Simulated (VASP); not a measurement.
# Ba2Nb2SiN2 (Amm2) in VASP: single point with PBE

Aim: the single point of Ba2Nb2SiN2 with PBE.

Everything below comes from runs of VASP 6.6.1. Logs are shortened: lines on timing, memory, paths and dates and some standing lists are left out, and cuts for length are marked.

## 1. The cell of the first run

Symmetry: Amm2, No. 38, orthorhombic system. The conventional cell has a = 6.793 Å, b = 7.355 Å, c = 6.250 Å, α = 90.00°, β = 90.00°, γ = 90.00°. Within 4.1 Å of Ba (site symmetry m) lie 4 N at 2.96 to 3.34 Å and 4 Ba at 3.15 to 4.05 Å and 4 Nb at 3.25 to 3.51 Å and 2 Si at 3.95 Å. Nb (site symmetry m) has 1 N at 2.06 Å and 1 Nb at 2.18 Å within 2.7 Å. Within 2.4 Å of Si (site symmetry mm2) lie 2 N at 1.78 Å. N (site symmetry m) has 1 Si at 1.78 Å and 1 Nb at 2.06 Å within 2.4 Å.

The cell was generated, and may not be a known phase.

## 2. Single point, PBE

File INCAR:

```
PREC = Accurate
ENCUT = 600
EDIFF = 1E-6
ISMEAR = 0
SIGMA = 0.15
LREAL = False
LASPH = True
NELM = 120
ALGO = Normal
ISIF = 2
LWAVE = False
LCHARG = False
GGA = PE
NBANDS = 39
GGA_COMPAT = False
```

File KPOINTS:

```
Automatic mesh
0
Gamma
  2 3 3
```

File POSCAR:

```
Ba2Nb2SiN2
1.0
    6.7927944292      0.0000000000      0.0000000000
    0.0000000000      3.6775045803      3.1251902314
    0.0000000000     -3.6775045803      3.1251902314
Ba Nb Si N
2 2 1 2
Direct
    0.5000000000      0.7396889443      0.2908388775
    0.5000000000      0.2908388775      0.7396889443
    0.8398762550      0.8452863463      0.8452863463
    0.1601237450      0.8452863463      0.8452863463
    0.0000000000      0.3297582798      0.3297582798
    0.2156218587      0.1687089229      0.1687089229
    0.7843781413      0.1687089229      0.1687089229
```

Potentials or basis: VASP PAW PBE potentials, release 64 (Ba_sv, Nb_sv, Si, N).

Started as:

```console
$ cat potpaw_PBE.64/Ba_sv/POTCAR potpaw_PBE.64/Nb_sv/POTCAR potpaw_PBE.64/Si/POTCAR potpaw_PBE.64/N/POTCAR > POTCAR
$ mpirun -np 1 vasp_std > vasp.out
```

OUTCAR:

```text
PREC = Accurate
   ENCUT = 600
   EDIFF = 1E-6
   ISMEAR = 0
   LREAL = False
   LASPH = True
   NELM = 120
   ISIF = 2
   GGA = PE

 ion  position               nearest neighbor table
   1  0.500  0.740  0.291-   6 2.96   7 2.96   2 3.15   2 3.15   4 3.25   3 3.25   2 3.30   3 3.51
                             4 3.51   2 4.05
   2  0.500  0.291  0.740-   6 2.96   7 2.96   1 3.15   1 3.15   4 3.25   3 3.25   1 3.30   4 3.51
                             3 3.51   1 4.05
   3  0.840  0.845  0.845-   7 2.06   4 2.18   1 3.25   2 3.25   1 3.51   2 3.51
   4  0.160  0.845  0.845-   6 2.06   3 2.18   1 3.25   2 3.25   1 3.51   2 3.51
   5  0.000  0.330  0.330-   6 1.78   7 1.78
   6  0.216  0.169  0.169-   5 1.78   4 2.06   1 2.96   2 2.96
   7  0.784  0.169  0.169-   5 1.78   3 2.06   1 2.96   2 2.96

  LATTYP: Found a base centered orthorhombic cell.
 ALAT       =     6.2503804628
 B/A-ratio  =     1.1767298334
 C/A-ratio  =     1.0867809519

  Lattice vectors:

 A1 = (   0.0000000000,   3.6775045803,   3.1251902314)
 A2 = (   0.0000000000,  -3.6775045803,   3.1251902314)
 A3 = (   6.7927944292,   0.0000000000,   0.0000000000)

Analysis of symmetry for initial positions (statically):
=====================================================================
 Subroutine PRICEL returns:
 Original cell was already a primitive cell.

 Routine SETGRP: Setting up the symmetry group for a
 base centered orthorhombic supercell.

 Subroutine GETGRP returns: Found  4 space group operations
 (whereof  4 operations were pure point group operations)
 out of a pool of  8 trial point group operations.

The static configuration has the point symmetry C_2v.

Analysis of symmetry for dynamics (positions and initial velocities):
=====================================================================
 Subroutine PRICEL returns:
 Original cell was already a primitive cell.

 Routine SETGRP: Setting up the symmetry group for a
 base centered orthorhombic supercell.

 Subroutine GETGRP returns: Found  4 space group operations
 (whereof  4 operations were pure point group operations)
 out of a pool of  8 trial point group operations.

The dynamic configuration has the point symmetry C_2v.

 Subroutine INISYM returns: Found  4 space group operations
 (whereof  4 operations are pure point group operations),
 and found     1 'primitive' translations

----------------------------------------------------------------------------------------

                                     Primitive cell

  volume of cell :     156.1378

  direct lattice vectors                    reciprocal lattice vectors
     6.792794429  0.000000000  0.000000000     0.147214819  0.000000000  0.000000000
     0.000000000  3.677504580  3.125190231     0.000000000  0.135961761  0.159990261
     0.000000000 -3.677504580  3.125190231     0.000000000 -0.135961761  0.159990261

  length of vectors
     6.792794429  4.826059875  4.826059875     0.147214819  0.209958291  0.209958291

  position of ions in fractional coordinates (direct lattice)
     0.500000000  0.739688944  0.290838878
     0.500000000  0.290838878  0.739688944
     0.839876255  0.845286346  0.845286346
     0.160123745  0.845286346  0.845286346
     0.000000000  0.329758280  0.329758280
     0.215621859  0.168708923  0.168708923
     0.784378141  0.168708923  0.168708923

  ion indices of the primitive-cell ions
   primitive index   ion index
                 1           1
                 2           2
                 3           3
                 4           4
                 5           5
                 6           6
                 7           7

----------------------------------------------------------------------------------------

 KPOINTS: Automatic mesh

Automatic generation of k-mesh.
 Grid dimensions read from file:
 generate k-points for:    2    3    3

 Generating k-lattice:

  Cartesian coordinates                     Fractional coordinates (reciprocal lattice)
     0.073607409  0.000000000  0.000000000     0.500000000  0.000000000  0.000000000
     0.000000000  0.045320587  0.053330087     0.000000000  0.333333333  0.000000000
     0.000000000 -0.045320587  0.053330087     0.000000000  0.000000000  0.333333333

  Length of vectors
     0.073607409  0.069986097  0.069986097

  Shift w.r.t. Gamma in fractional coordinates (k-lattice)
     0.000000000  0.000000000  0.000000000

 Subroutine IBZKPT returns following result:
 ===========================================

 Found      8 irreducible k-points:

 Following reciprocal coordinates:
            Coordinates               Weight
  0.000000  0.000000  0.000000      1.000000
  0.500000  0.000000  0.000000      1.000000
  0.000000  0.333333  0.000000      4.000000
  0.500000  0.333333  0.000000      4.000000
  0.000000  0.333333  0.333333      2.000000
  0.500000  0.333333  0.333333      2.000000
  0.000000 -0.333333  0.333333      2.000000
  0.500000 -0.333333  0.333333      2.000000
   k-points           NKPTS =      8   k-points in BZ     NKDIM =      8   number of bands    NBANDS=     39
   number of dos      NEDOS =    301   number of ions     NIONS =      7
   total plane-waves  NPLWV =  86400
   dimension x,y,z NGX =    54 NGY =   40 NGZ =   40
   dimension x,y,z NGXF=   108 NGYF=   80 NGZF=   80
   ions per type =               2   2   1   2
   NGX,Y,Z   is equivalent  to a cutoff of  13.22, 13.78, 13.78 a.u.
   NGXF,Y,Z  is equivalent  to a cutoff of  26.43, 27.56, 27.56 a.u.
 SYSTEM =  unknown system
   PREC   = accura    normal or accurate (medium, high low for compatibility)
   ISTART =      0    job   : 0-new  1-cont  2-samecut
   ICHARG =      2    charge: 1-file 2-atom 10-const
   ISPIN  =      1    spin polarized calculation?
   LNONCOLLINEAR =      F non collinear calculations
   LSORBIT =      F    spin-orbit coupling
   LASPH  =      T    aspherical Exc in radial PAW
   ENCUT  =  600.0 eV  44.10 Ry    6.64 a.u.  13.57  9.64  9.64*2*pi/ulx,y,z
   NELM   =    120;   NELMIN=  2; NELMDL= -5     # of ELM steps
   EDIFF  = 0.1E-05   stopping-criterion for ELM
   LREAL  =      F    real-space projection
   EDIFFG = 0.1E-04   stopping-criterion for IOM
   NSW    =      0    number of steps for IOM
   IBRION =     -1    ionic relax: 0-MD 1-quasi-New 2-CG
   NFREE  =      0    steps in history (QN), initial steepest desc. (CG)
   ISIF   =      2    stress and relaxation
   ISYM   =      2    0-nonsym 1-usesym 2-fastsym
   POTIM  = 0.5000    time-step for ionic-motion
   TEBEG  =    0.0;   TEEND  =   0.0 temperature during run
   PSTRESS=    0.0 pullay stress
   NELECT =      60.0000    total number of electrons
   NUPDOWN=      -1.0000    fix difference up-down
   EMIN   =  10.00;   EMAX   =-10.00  energy-range for DOS
   EFERMI =   0.00;   METHOD = LEGACY
   ISMEAR =     0;   SIGMA  =   0.15  broadening in eV -4-tet -1-fermi 0-gaus
   EFERMI_NEDOS =   21; number of points for ismear=-14 and -15
   IALGO  =     38    algorithm
   IMIX   =      4    mixing-type and parameters
     AMIX     =   0.40;   BMIX     =  1.00
     AMIX_MAG =   1.60;   BMIX_MAG =  1.00
  volume/ion in A,a.u.               =      22.31       150.52
  Fermi-wavevector in a.u.,A,eV,Ry     =   1.190207  2.249165 19.273917  1.416593
  Thomas-Fermi vector in A             =   2.326297
   LORBIT       =      0    0 simple, 1 ext, 2 COOP (PROOUT), +10 PAW based schemes
   GGA     = PE    functional components
   LHFCALC =     F    Hartree Fock is set to
   AEXX    =    0.0000 exact exchange contribution
   IVDW    =     0    specifies the selected vdW correction
   LEPSILON=     F    determine dielectric tensor
   LRPA    =     F    only Hartree local field effects (RPA)
 non-spin polarized calculation
 Gauss-broadening in eV      SIGMA  =   0.15
  energy-cutoff  :      600.00
  volume of cell :      156.14
 maximum number of plane-waves:      5222
   NGX = 27   NGY = 19   NGZ = 19

 number of electron      60.0000001 magnetization

 Free energy of the ion-electron system (eV)
  ---------------------------------------------------
  ext. energy  EPLUGINS =         0.00000000
  ---------------------------------------------------
  free energy    TOTEN  =       -43.12547677 eV

  energy without entropy =      -43.07442517  energy(sigma->0) =      -43.09995097

 E-fermi :   5.3960     XC(G=0):  -9.9659

 val. band max:        5.3906673740   @ k =   0.0000   0.0000   0.0000
 cond. band min:       5.4667295833   @ k =   0.0000   0.3333   0.3333
 fundamental gap:      0.0760622093
 Fermi energy:         5.3960274864

 k-point     1 :       0.0000    0.0000    0.0000
  band No.  band energies     occupation
      1     -49.4515      2.00000
      2     -48.6990      2.00000
      3     -26.7531      2.00000
      4     -25.6053      2.00000
      5     -25.5735      2.00000
      6     -25.0838      2.00000
[... 31 lines left out ...]
     38       7.9453      0.00000
     39       8.9176      0.00000

 k-point     2 :       0.5000    0.0000    0.0000
  band No.  band energies     occupation
      1     -49.4515      2.00000
      2     -48.6991      2.00000
      3     -26.7452      2.00000
      4     -25.6037      2.00000
      5     -25.5729      2.00000
      6     -25.0859      2.00000
[... 31 lines left out ...]
     38       8.0522      0.00000
     39       8.1964      0.00000

 k-point     3 :       0.0000    0.3333    0.0000
  band No.  band energies     occupation
      1     -49.4515      2.00000
      2     -48.6990      2.00000
      3     -26.7512      2.00000
      4     -25.6087      2.00000
      5     -25.5757      2.00000
      6     -25.0851      2.00000
[... 31 lines left out ...]
     38       8.0812      0.00000
     39       8.9128      0.00000

 k-point     4 :       0.5000    0.3333    0.0000
  band No.  band energies     occupation
      1     -49.4514      2.00000
      2     -48.6991      2.00000
      3     -26.7449      2.00000
      4     -25.6053      2.00000
      5     -25.5743      2.00000
      6     -25.0898      2.00000
[... 31 lines left out ...]
     38       8.2040      0.00000
     39       8.3176      0.00000

 k-point     5 :       0.0000    0.3333    0.3333
  band No.  band energies     occupation
      1     -49.4514      2.00000
      2     -48.6989      2.00000
      3     -26.7494      2.00000
      4     -25.6114      2.00000
      5     -25.5781      2.00000
      6     -25.0863      2.00000
[... 31 lines left out ...]
     38       8.2382      0.00000
     39       8.5483      0.00000

 k-point     6 :       0.5000    0.3333    0.3333
  band No.  band energies     occupation
      1     -49.4514      2.00000
      2     -48.6990      2.00000
      3     -26.7446      2.00000
      4     -25.6068      2.00000
      5     -25.5756      2.00000
      6     -25.0928      2.00000
[... 31 lines left out ...]
     38       8.4159      0.00000
     39       8.5595      0.00000

 k-point     7 :       0.0000   -0.3333    0.3333
  band No.  band energies     occupation
      1     -49.4514      2.00000
      2     -48.6989      2.00000
      3     -26.7495      2.00000
      4     -25.6116      2.00000
      5     -25.5777      2.00000
      6     -25.0863      2.00000
[... 31 lines left out ...]
     38       8.6047      0.00000
     39       8.6323      0.00000

 k-point     8 :       0.5000   -0.3333    0.3333
  band No.  band energies     occupation
      1     -49.4514      2.00000
      2     -48.6990      2.00000
      3     -26.7446      2.00000
      4     -25.6068      2.00000
      5     -25.5753      2.00000
      6     -25.0933      2.00000
[... 31 lines left out ...]
     38       8.0867      0.00000
     39       8.2184      0.00000

------------------------ aborting loop because EDIFF is reached ----------------------------------------

  FORCE on cell =-STRESS in cart. coord.  units (eV):
  Direction    XX          YY          ZZ          XY          YZ          ZX
  --------------------------------------------------------------------------------------
  -------------------------------------------------------------------------------------
  Total        0.8840713      1.0792881      1.5501836      0.0000000      0.0000000      0.0000000
  in kB        9.0717218     11.0749007     15.9069009      0.0000000      0.0000000      0.0000000
  external PRESSURE =      12.0178412 kB  Pullay stress =       0.0000000 kB

 VOLUME and BASIS-vectors are now :
 -----------------------------------------------------------------------------
  energy-cutoff  :      600.00
  volume of cell :      156.14
      direct lattice vectors                 reciprocal lattice vectors
     6.792794429  0.000000000  0.000000000     0.147214819  0.000000000  0.000000000
     0.000000000  3.677504580  3.125190231     0.000000000  0.135961761  0.159990261
     0.000000000 -3.677504580  3.125190231     0.000000000 -0.135961761  0.159990261

 POSITION                                       TOTAL-FORCE (eV/Angst)
 -----------------------------------------------------------------------------------
      3.39640      1.65065      3.22060         0.000000     -0.005696     -0.026500
      3.39640     -1.65065      3.22060         0.000000      0.005696     -0.026500
      5.70511      0.00000      5.28336         0.045111     -0.000000      0.071884
      1.08769      0.00000      5.28336        -0.045111     -0.000000      0.071884
      0.00000      0.00000      2.06111         0.000000     -0.000000      0.003551
      1.46467      0.00000      1.05449        -0.034255     -0.000000     -0.047159
      5.32812      0.00000      1.05449         0.034255     -0.000000     -0.047159
 -----------------------------------------------------------------------------------
    total drift:                                0.000000      0.000000      0.000151

  FREE ENERGIE OF THE ION-ELECTRON SYSTEM (eV)
  ---------------------------------------------------
  free  energy   TOTEN  =       -43.1254767683 eV

  energy  without entropy=      -43.0744251688  energy(sigma->0) =      -43.09995097
```

It took 59 s on 1 thread of Intel Xeon 8481C, shared host; peak memory 0.31 GiB.

What came out:

```yaml
Free_energy: -43.1255 eV
Pressure: 1.2 GPa
Largest_force: 0.085 eV/Å
Band_gap_on_the_k_mesh: zero (bands 30 and 31 overlap by 0.38 eV)
```

Forces on the atoms (eV/Å):
```
Ba   0.000 -0.006 -0.026
Ba   0.000  0.006 -0.026
Nb   0.045  0.000  0.072
Nb  -0.045  0.000  0.072
Si   0.000  0.000  0.004
N   -0.034  0.000 -0.047
N    0.034  0.000 -0.047
```

Levels at points of the mesh, in eV from the Fermi level:
```csv
k point,band 28,band 29,band 30,band 31,band 32,band 33
"(0.00, 0.00, 0.00)",-1.29,-0.54,-0.24,-0.01,0.57,0.75
"(0.50, 0.00, 0.00)",-0.78,-0.66,-0.56,-0.31,-0.20,0.45
```

Caveat: the k points lie up to 0.46 Å⁻¹ apart; spin-orbit coupling is left out, which moves the levels of the heavy elements.

The gap in the log of VASP goes by the Fermi energy; the results here count the filled bands.